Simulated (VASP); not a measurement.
# CoPtO2 in VASP: a series of runs

Runs on CoPtO2. Level: PBE. Tasks: single point.

Everything below comes from runs of VASP 6.6.1. Logs are shortened: lines on timing, memory, paths and dates and some standing lists are left out, and cuts for length are marked.

### Step 1. The cell of the first run

It takes space group R-3m (No. 166, trigonal). The conventional cell has a = 2.746 Å, b = 2.746 Å, c = 17.589 Å, α = 90.00°, β = 90.00°, γ = 120.00°. Co (site symmetry -3m) has 6 O at 1.86 Å within 2.5 Å. Within 2.6 Å of Pt (site symmetry -3m) lie 2 O at 1.96 Å. O (site symmetry 3m) has 3 Co at 1.86 Å and 1 Pt at 1.96 Å and 3 O at 2.51 Å within 2.6 Å.

### Step 2. Single point, PBE (9.57 Å³/atom)

Contents of INCAR:

```
ALGO     = Normal         # electronic algorithm
EDIFF    = 1E-6           # SCF threshold, eV
ENCUT    = 520            # plane-wave cutoff, eV
GGA      = PE             # functional
ISIF     = 2              # what is computed and relaxed
ISMEAR   = 0              # smearing method
LASPH    = T              # aspherical terms in the spheres
LCHARG   = T              # write CHGCAR
LELF     = T              # ELF
LREAL    = F              # projectors in reciprocal space
LVHAR    = T            
LWAVE    = F              # write WAVECAR
NBANDS   = 24             # bands
NELM     = 60             # most SCF steps
PREC     = Accurate       # precision mode
SIGMA    = 0.1            # smearing width, eV
```

Contents of KPOINTS:

```
k-points
0
Gamma
  18 18 18
```

Contents of POSCAR:

```
CoPtO2
1.0
    1.3729719652      0.7926857337      5.8631590167
   -1.3729719652      0.7926857337      5.8631590167
    0.0000000000     -1.5853714674      5.8631590167
Co Pt O
1 1 2
Direct
    0.5000000000      0.5000000000      0.5000000000
    0.0000000000      0.0000000000      0.0000000000
    0.8885656160      0.8885656160      0.8885656160
    0.1114343840      0.1114343840      0.1114343840
```

Potentials or basis: VASP PAW PBE potentials, release 64 (Co, Pt, O).

Run with:

```
cat potpaw_PBE.64/Co/POTCAR potpaw_PBE.64/Pt/POTCAR potpaw_PBE.64/O/POTCAR > POTCAR
mpirun -np 1 vasp_std > vasp.out
```

OUTCAR:

```text
EDIFF = 1E-6
   ENCUT = 520
   GGA = PE
   ISIF = 2
   ISMEAR = 0
   LASPH = T
   LREAL = F
   NELM = 60
   PREC = Accurate

 ion  position               nearest neighbor table
   1  0.500  0.500  0.500-   4 1.86   4 1.86   3 1.86   3 1.86   4 1.86   3 1.86
   2  0.000  0.000  0.000-   3 1.96   4 1.96
   3  0.889  0.889  0.889-   1 1.86   1 1.86   1 1.86   2 1.96
   4  0.111  0.111  0.111-   1 1.86   1 1.86   1 1.86   2 1.96

  LATTYP: Found a trigonal (rhomboedric) cell.
 ALAT       =     6.0737168476
 COS(alpha) =     0.8978015636

  Lattice vectors:

 A1 = (   1.3729719652,   0.7926857337,   5.8631590167)
 A2 = (  -1.3729719652,   0.7926857337,   5.8631590167)
 A3 = (   0.0000000000,  -1.5853714674,   5.8631590167)

Analysis of symmetry for initial positions (statically):
=====================================================================
 Subroutine PRICEL returns:
 Original cell was already a primitive cell.

 Routine SETGRP: Setting up the symmetry group for a
 trigonal (rhombohedral) supercell.

 Subroutine GETGRP returns: Found 12 space group operations
 (whereof 12 operations were pure point group operations)
 out of a pool of 12 trial point group operations.

The static configuration has the point symmetry D_3d.

Analysis of symmetry for dynamics (positions and initial velocities):
=====================================================================
 Subroutine PRICEL returns:
 Original cell was already a primitive cell.

 Routine SETGRP: Setting up the symmetry group for a
 trigonal (rhombohedral) supercell.

 Subroutine GETGRP returns: Found 12 space group operations
 (whereof 12 operations were pure point group operations)
 out of a pool of 12 trial point group operations.

The dynamic configuration has the point symmetry D_3d.

 Subroutine INISYM returns: Found 12 space group operations
 (whereof 12 operations are pure point group operations),
 and found     1 'primitive' translations

----------------------------------------------------------------------------------------

                                     Primitive cell

  volume of cell :      38.2865

  direct lattice vectors                    reciprocal lattice vectors
     1.372971965  0.792685734  5.863159017     0.364173496  0.210255666  0.056852173
    -1.372971965  0.792685734  5.863159017    -0.364173496  0.210255666  0.056852173
     0.000000000 -1.585371467  5.863159017     0.000000000 -0.420511331  0.056852173

  length of vectors
     6.073716848  6.073716848  6.073716848     0.424337071  0.424337071  0.424337071

  position of ions in fractional coordinates (direct lattice)
     0.500000000  0.500000000  0.500000000
     0.000000000  0.000000000  0.000000000
     0.888565616  0.888565616  0.888565616
     0.111434384  0.111434384  0.111434384

  ion indices of the primitive-cell ions
   primitive index   ion index
                 1           1
                 2           2
                 3           3
                 4           4

----------------------------------------------------------------------------------------

 KPOINTS: k-points

Automatic generation of k-mesh.
 Grid dimensions read from file:
 generate k-points for:   18   18   18

 Generating k-lattice:

  Cartesian coordinates                     Fractional coordinates (reciprocal lattice)
     0.020231861  0.011680870  0.003158454     0.055555556  0.000000000  0.000000000
    -0.020231861  0.011680870  0.003158454     0.000000000  0.055555556  0.000000000
     0.000000000 -0.023361741  0.003158454     0.000000000  0.000000000  0.055555556

  Length of vectors
     0.023574282  0.023574282  0.023574282

  Shift w.r.t. Gamma in fractional coordinates (k-lattice)
     0.000000000  0.000000000  0.000000000

 Subroutine IBZKPT returns following result:
 ===========================================

 Found    580 irreducible k-points:

 Following reciprocal coordinates:
            Coordinates               Weight
  0.000000  0.000000  0.000000      1.000000
  0.055556 -0.000000  0.000000      6.000000
  0.111111 -0.000000  0.000000      6.000000
  0.166667  0.000000 -0.000000      6.000000
  0.222222  0.000000  0.000000      6.000000
  0.277778  0.000000  0.000000      6.000000
[... 16 lines left out ...]
 -0.277778  0.055556  0.000000     12.000000
 -0.222222  0.055556  0.000000     12.000000
 [... further k-points ...]
   k-points           NKPTS =    580   k-points in BZ     NKDIM =    580   number of bands    NBANDS=     24
   number of dos      NEDOS =    301   number of ions     NIONS =      4
   total plane-waves  NPLWV = 110592
   dimension x,y,z NGX =    48 NGY =   48 NGZ =   48
   dimension x,y,z NGXF=    96 NGYF=   96 NGZF=   96
   ions per type =               1   1   2
   NGX,Y,Z   is equivalent  to a cutoff of  13.14, 13.14, 13.14 a.u.
   NGXF,Y,Z  is equivalent  to a cutoff of  26.28, 26.28, 26.28 a.u.
 SYSTEM =  unknown system
   PREC   = accura    normal or accurate (medium, high low for compatibility)
   ISTART =      0    job   : 0-new  1-cont  2-samecut
   ICHARG =      2    charge: 1-file 2-atom 10-const
   ISPIN  =      1    spin polarized calculation?
   LNONCOLLINEAR =      F non collinear calculations
   LSORBIT =      F    spin-orbit coupling
   LASPH  =      T    aspherical Exc in radial PAW
   ENCUT  =  520.0 eV  38.22 Ry    6.18 a.u.  11.29 11.29 11.29*2*pi/ulx,y,z
   NELM   =     60;   NELMIN=  2; NELMDL= -5     # of ELM steps
   EDIFF  = 0.1E-05   stopping-criterion for ELM
   LREAL  =      F    real-space projection
   EDIFFG = 0.1E-04   stopping-criterion for IOM
   NSW    =      0    number of steps for IOM
   IBRION =     -1    ionic relax: 0-MD 1-quasi-New 2-CG
   NFREE  =      0    steps in history (QN), initial steepest desc. (CG)
   ISIF   =      2    stress and relaxation
   ISYM   =      2    0-nonsym 1-usesym 2-fastsym
   POTIM  = 0.5000    time-step for ionic-motion
   TEBEG  =    0.0;   TEEND  =   0.0 temperature during run
   PSTRESS=    0.0 pullay stress
   NELECT =      31.0000    total number of electrons
   NUPDOWN=      -1.0000    fix difference up-down
   EMIN   =  10.00;   EMAX   =-10.00  energy-range for DOS
   EFERMI =   0.00;   METHOD = LEGACY
   ISMEAR =     0;   SIGMA  =   0.10  broadening in eV -4-tet -1-fermi 0-gaus
   EFERMI_NEDOS =   21; number of points for ismear=-14 and -15
   IALGO  =     38    algorithm
   IMIX   =      4    mixing-type and parameters
     AMIX     =   0.40;   BMIX     =  1.00
     AMIX_MAG =   1.60;   BMIX_MAG =  1.00
  volume/ion in A,a.u.               =       9.57        64.59
  Fermi-wavevector in a.u.,A,eV,Ry     =   1.525856  2.883450 31.677576  2.328236
  Thomas-Fermi vector in A             =   2.633969
   LORBIT       =      0    0 simple, 1 ext, 2 COOP (PROOUT), +10 PAW based schemes
   GGA     = PE    functional components
   LHFCALC =     F    Hartree Fock is set to
   AEXX    =    0.0000 exact exchange contribution
   IVDW    =     0    specifies the selected vdW correction
   LEPSILON=     F    determine dielectric tensor
   LRPA    =     F    only Hartree local field effects (RPA)
 non-spin polarized calculation
 Gauss-broadening in eV      SIGMA  =   0.10
  energy-cutoff  :      520.00
  volume of cell :       38.29
 maximum number of plane-waves:      1044
 NGX is ok and might be reduce to    48
   NGX = 23   NGY = 23   NGZ = 23

 number of electron      31.0000000 magnetization

 Free energy of the ion-electron system (eV)
  ---------------------------------------------------
  ext. energy  EPLUGINS =         0.00000000
  ---------------------------------------------------
  free energy    TOTEN  =       -26.15958932 eV

  energy without entropy =      -26.15694635  energy(sigma->0) =      -26.15826783

 E-fermi :   9.9739     XC(G=0): -13.1060

 val. band max:        9.9423704865   @ k =  -0.3333  -0.3333   0.1111
 cond. band min:      10.0928803836   @ k =  -0.2778  -0.2778   0.2222
 fundamental gap:      0.1505098971
 Fermi energy:         9.9739060714

 k-point     1 :       0.0000    0.0000    0.0000
  band No.  band energies     occupation
      1     -12.3945      2.00000
      2     -10.3427      2.00000
      3      -0.5171      2.00000
      4       2.1743      2.00000
      5       2.9447      2.00000
      6       2.9447      2.00000
[... 16 lines left out ...]
     23      25.6269      0.00000
     24      27.9132      0.00000

 k-point     2 :       0.0556   -0.0000    0.0000
  band No.  band energies     occupation
      1     -12.3535      2.00000
      2     -10.3376      2.00000
      3      -0.4652      2.00000
      4       2.2740      2.00000
      5       2.8092      2.00000
      6       2.9631      2.00000
[... 16 lines left out ...]
     23      25.7533      0.00000
     24      27.4472      0.00000

 k-point     3 :       0.1111   -0.0000    0.0000
  band No.  band energies     occupation
      1     -12.2337      2.00000
      2     -10.3236      2.00000
      3      -0.3165      2.00000
      4       2.4921      2.00000
      5       2.5615      2.00000
      6       3.0157      2.00000
[... 16 lines left out ...]
     23      25.9784      0.00000
     24      26.4642      0.00000
[... 514 lines left out ...]
 k-point    23 :      -0.2778    0.0556    0.0000
  band No.  band energies     occupation
      1     -11.3636      2.00000
      2     -10.2442      2.00000
      3       0.5989      2.00000
      4       1.4515      2.00000
      5       2.7168      2.00000
      6       3.3261      2.00000
[... 16 lines left out ...]
     23      23.6731      0.00000
     24      25.2143      0.00000

 k-point    24 :      -0.2222    0.0556    0.0000
  band No.  band energies     occupation
      1     -11.6467      2.00000
      2     -10.2566      2.00000
      3       0.3237      2.00000
      4       1.6787      2.00000
      5       3.0416      2.00000
      6       3.3062      2.00000
[... 16 lines left out ...]
     23      24.1065      0.00000
     24      24.6263      0.00000

 [... further k-points ...]

------------------------ aborting loop because EDIFF is reached ----------------------------------------

  FORCE on cell =-STRESS in cart. coord.  units (eV):
  Direction    XX          YY          ZZ          XY          YZ          ZX
  --------------------------------------------------------------------------------------
  -------------------------------------------------------------------------------------
  Total        6.4143532      6.4143532      6.6221857      0.0000000      0.0000000      0.0000000
  in kB      268.4218200    268.4218200    277.1190005      0.0000000      0.0000000      0.0000000
  external PRESSURE =     271.3208802 kB  Pullay stress =       0.0000000 kB

 VOLUME and BASIS-vectors are now :
 -----------------------------------------------------------------------------
  energy-cutoff  :      520.00
  volume of cell :       38.29
      direct lattice vectors                 reciprocal lattice vectors
     1.372971965  0.792685734  5.863159017     0.364173496  0.210255666  0.056852173
    -1.372971965  0.792685734  5.863159017    -0.364173496  0.210255666  0.056852173
     0.000000000 -1.585371467  5.863159017     0.000000000 -0.420511331  0.056852173

 POSITION                                       TOTAL-FORCE (eV/Angst)
 -----------------------------------------------------------------------------------
      0.00000      0.00000      8.79474         0.000000      0.000000      0.000000
      0.00000      0.00000      0.00000        -0.000000      0.000000     -0.000000
      0.00000      0.00000     15.62940        -0.000000      0.000000      0.007432
      0.00000      0.00000      1.96007        -0.000000     -0.000000     -0.007432
 -----------------------------------------------------------------------------------
    total drift:                               -0.000000      0.000000     -0.000000

  FREE ENERGIE OF THE ION-ELECTRON SYSTEM (eV)
  ---------------------------------------------------
  free  energy   TOTEN  =       -26.1595893224 eV

  energy  without entropy=      -26.1569463468  energy(sigma->0) =      -26.15826783
```

Wall time 36 min (1 thread of AMD EPYC 7R13 (Zen 3), shared host); peak memory 0.73 GiB.

Results:

* Free energy: -26.1596 eV
* Pressure: 27.1 GPa
* Largest force: 0.007 eV/Å
* Band gap on the k mesh: zero (an odd number of electrons rules out a gap without spin polarisation)

Forces on the atoms (eV/Å):
```
Co   0.000  0.000  0.000
Pt   0.000  0.000  0.000
O    0.000  0.000  0.007
O    0.000  0.000 -0.007
```

Stress tensor (GPa, compression positive):
```
26.84  0.00  0.00
 0.00 26.84  0.00
 0.00  0.00 27.71
```

Caveat: the cell stands under pressure; spin-orbit coupling is left out, which moves the levels of the heavy elements; an odd number of electrons without spin polarisation forces a metal; a magnetic or distorted state may lie lower; the run has no spin polarisation; semilocal functionals often make such compounds metallic where correlation or magnetic order opens a gap, which also shifts bond lengths. With open d or f shells a metallic result of PBE can be an artefact of self-interaction; +U or a hybrid may open a gap.

### Step 3. Single point, PBE (9.89 Å³/atom)

This run uses another cell than the first one, of 9.89 Å³/atom.

Contents of INCAR:

```
SYSTEM = CoPtO2
PREC = Accurate ; ENCUT = 520
EDIFF = 1E-6 ; ISMEAR = 0
SIGMA = 0.1 ; LREAL = .FALSE.
LASPH = .TRUE. ; NELM = 100
ALGO = Normal ; ISIF = 2
LWAVE = .FALSE. ; LCHARG = .FALSE.
GGA = PE ; NBANDS = 24
```

Contents of KPOINTS:

```
Automatic mesh
0
G
  18 18 18
  0 0 0
```

Contents of POSCAR:

```
CoPtO2
1.0
    1.3914200590      0.8033367456      5.8969161608
   -1.3914200590      0.8033367456      5.8969161608
    0.0000000000     -1.6066734912      5.8969161608
Co Pt O
1 1 2
Direct
    0.5000000000      0.5000000000      0.5000000000
    0.0000000000      0.0000000000      0.0000000000
    0.8882300223      0.8882300223      0.8882300223
    0.1117699777      0.1117699777      0.1117699777
```

Potentials or basis: VASP PAW PBE potentials, release 64 (Co, Pt, O).

Run with:

```
cat potpaw_PBE.64/Co/POTCAR potpaw_PBE.64/Pt/POTCAR potpaw_PBE.64/O/POTCAR > POTCAR
mpirun -np 1 vasp_std > vasp.out
```

It took 41 min on 1 thread of AMD EPYC 7R13 (Zen 3), shared host; peak memory 0.74 GiB.

It converged, with:

| Item | Value |
| --- | --- |
| Free energy | -26.3309 eV |
| Pressure | 16.5 GPa |
| Largest force | 0.014 eV/Å |
| Band gap on the k mesh | zero (an odd number of electrons rules out a gap without spin polarisation) |

Forces in eV/Å, atoms in the order of the input:
```
Co   0.000  0.000  0.000
Pt   0.000  0.000  0.000
O    0.000  0.000  0.014
O    0.000  0.000 -0.014
```

Stress tensor (GPa, compression positive):
```
16.25  0.00  0.00
 0.00 16.25  0.00
 0.00  0.00 16.93
```

Levels at points of the mesh, in eV from the Fermi level:
```csv
k point,band 12,band 13,band 14,band 15,band 16,band 17,band 18,band 19,band 20,band 21
"(0.00, 0.00, 0.00)",-2.08,-2.08,-1.71,-1.70,-1.70,1.88,1.88,2.94,5.54,9.25
"(0.50, 0.00, 0.00)",-1.51,-1.34,-1.08,0.09,1.08,1.30,1.41,2.46,7.43,10.09
"(0.50, 0.50, 0.00)",-2.05,-1.33,-1.10,0.09,0.20,1.77,2.36,2.45,8.14,9.06
"(0.50, 0.50, 0.50)",-2.02,-2.02,-1.02,-0.77,-0.77,1.41,1.41,4.14,4.58,8.84
```

Caveat: the cell stands under pressure; spin-orbit coupling is left out, which moves the levels of the heavy elements; an odd number of electrons without spin polarisation forces a metal; a magnetic or distorted state may lie lower; the run has no spin polarisation; semilocal functionals often make such compounds metallic where correlation or magnetic order opens a gap, which also shifts bond lengths. With open d or f shells a metallic result of PBE can be an artefact of self-interaction; +U or a hybrid may open a gap.

### Step 4. Single point, PBE (10.20 Å³/atom)

This run uses another cell than the first one, of 10.20 Å³/atom.

Contents of INCAR:

```
SYSTEM = CoPtO2
PREC = Accurate
ENCUT = 520
EDIFF = 1E-7
ISMEAR = 0
SIGMA = 0.1
LREAL = .FALSE.
LASPH = .TRUE.
NELM = 60
ALGO = Normal
ISIF = 2
LWAVE = .FALSE.
LCHARG = .FALSE.
GGA = PE
NBANDS = 24
```

Contents of KPOINTS:

```
regular mesh
0
G
  18 18 18
  0 0 0
```

Contents of POSCAR:

```
CoPtO2
1.0
    1.4095721053      0.8138168344      5.9294001559
   -1.4095721053      0.8138168344      5.9294001559
    0.0000000000     -1.6276336688      5.9294001559
Co Pt O
1 1 2
Direct
    0.5000000000      0.5000000000      0.5000000000
    0.0000000000      0.0000000000      0.0000000000
    0.8879221033      0.8879221033      0.8879221033
    0.1120778967      0.1120778967      0.1120778967
```

Run with:

```
cat potpaw_PBE.64/Co/POTCAR potpaw_PBE.64/Pt/POTCAR potpaw_PBE.64/O/POTCAR > POTCAR
mpirun -np 1 vasp_std > vasp.out
```

It took 36 min on 1 thread of AMD EPYC 7R13 (Zen 3), shared host; peak memory 0.77 GiB.

It converged, with:

* Free energy: -26.4254 eV
* Pressure: 7.6 GPa
* Largest force: 0.019 eV/Å
* Band gap on the k mesh: zero (an odd number of electrons rules out a gap without spin polarisation)

Forces on the atoms (eV/Å):
```
Co   0.000  0.000  0.000
Pt   0.000  0.000  0.000
O    0.000  0.000  0.019
O    0.000  0.000 -0.019
```

Stress tensor (GPa, compression positive):
```
7.40 0.00 0.00
0.00 7.40 0.00
0.00 0.00 7.94
```

Levels at points of the mesh, in eV from the Fermi level:
```
           k point  band 13  band 14  band 15  band 16  band 17  band 18  band 19  band 20
(0.00, 0.00, 0.00)    -1.97    -1.62    -1.62    -1.57     1.86     1.86     2.83     5.56
(0.50, 0.00, 0.00)    -1.27    -1.03     0.07     1.03     1.30     1.35     2.52     7.19
(0.50, 0.50, 0.00)    -1.27    -1.06     0.07     0.17     1.74     2.26     2.52     7.86
(0.50, 0.50, 0.50)    -1.90    -0.92    -0.73    -0.73     1.41     1.41     4.05     4.56
```

Caveat: the cell stands under pressure; spin-orbit coupling is left out, which moves the levels of the heavy elements; an odd number of electrons without spin polarisation forces a metal; a magnetic or distorted state may lie lower; the run has no spin polarisation; semilocal functionals often make such compounds metallic where correlation or magnetic order opens a gap, which also shifts bond lengths. With open d or f shells a metallic result of PBE can be an artefact of self-interaction; +U or a hybrid may open a gap.

[end of part 1 of 2]
